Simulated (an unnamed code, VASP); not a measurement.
## Two plane-wave programs on SiO2

The input INCAR:

```
ALGO = Normal
EDIFF = 1E-7
EDIFFG = -0.001
ENCUT = 600
GGA = PE
GGA_COMPAT = False
IBRION = 2
ISIF = 3
ISMEAR = 0
LASPH = True
LCHARG = False
LREAL = False
LWAVE = False
NELM = 120
NELMIN = 4
NSW = 80
PREC = Accurate
SIGMA = 0.01
```

Contents of KPOINTS:

```
k-points
0
Gamma
  6 6 4
```

POSCAR

```
SiO2
1.0
    5.0207644386      0.0000000000      0.0000000000
   -2.5103822193      4.3481095502      0.0000000000
    0.0000000000      0.0000000000      5.5097063851
Si O
3 6
Direct
    0.4765748957      0.0000000000      0.3333333333
    0.0000000000      0.4765748957      0.6666666667
    0.5234251043      0.5234251043      0.0000000000
    0.4144876297      0.2556608760      0.2053388763
    0.7443391240      0.1588267537      0.5386722097
    0.8411732463      0.5855123703      0.8720055430
    0.2556608760      0.4144876297      0.7946611237
    0.1588267537      0.7443391240      0.4613277903
    0.5855123703      0.8411732463      0.1279944570
```

Input for the unnamed code:

```yaml
crystal:
  lattice:
    - [5.0207644386, 0.0, 0.0]
    - [-2.5103822193, 4.3481095502, 0.0]
    - [0.0, 0.0, 5.5097063851]
  atoms:
    - { symbol: Si, position: [0.4765748957, 0.0, 0.3333333333] }
    - { symbol: Si, position: [0.0, 0.4765748957, 0.6666666667] }
    - { symbol: Si, position: [0.5234251043, 0.5234251043, 0.0] }
    - { symbol: O, position: [0.4144876297, 0.255660876, 0.2053388763] }
    - { symbol: O, position: [0.744339124, 0.1588267537, 0.5386722097] }
    - { symbol: O, position: [0.8411732463, 0.5855123703, 0.872005543] }
    - { symbol: O, position: [0.255660876, 0.4144876297, 0.7946611237] }
    - { symbol: O, position: [0.1588267537, 0.744339124, 0.4613277903] }
    - { symbol: O, position: [0.5855123703, 0.8411732463, 0.127994457] }
basis:
  ecutwfc: 420
kpoints:
  mp_grid: { grid: [6, 6, 4] }
hamiltonian:
  xc: pbe
scf:
  occupations: { method: fixed }
output:
  forces: true
  stress: true
  eigenvalues: true
relax:
  adjacent_minimum: "off"
  f_tol: 0.001
  max_steps: 60
  cell: { stress_tol: 0.01 }
```

Alike in both runs: task relaxation of cell and atoms; functional PBE; k mesh 6 × 6 × 4; no spin polarisation.

|  | VASP | unnamed code |
| --- | --- | --- |
| version | VASP 6.6.1 | unnamed code |
| potentials or method | VASP PAW PBE potentials, release 64 (Si, O) | scalar-relativistic, plane waves, PAW |
| plane-wave cutoff (eV) | 600 | 420 |
| occupations | gaussian, width 0.01 eV | fixed |
| valence electrons in the cell | 48 | 48 |

VASP gave:

* gap on the k mesh at the Fermi level, each at its own relaxed structure (eV): 5.69
* relaxed volume (Å³/atom): 13.34
* relaxed length of the cell vector where the two differ most in proportion (Å): 5.017

Q: What did the unnamed code give for the same quantities?

A: gap on the k mesh at the Fermi level, each at its own relaxed structure (eV): 5.68; relaxed volume (Å³/atom): 13.37; relaxed length of the cell vector where the two differ most in proportion (Å): 5.021.

Run times:

- unnamed code: 56 s of wall time on 1 thread of an AMD EPYC (Zen 3), started by `dft run input.yaml --threads 1 --pin off --max-ram 2560MiB --backend cpu --events-out ev --progress --plain --runs-dir out`.

Each run was timed once on a shared host, so it is rough. The unnamed code's time covers its whole relaxation, of 3 steps. The unnamed code was a development build. These times show the scale of the cost.
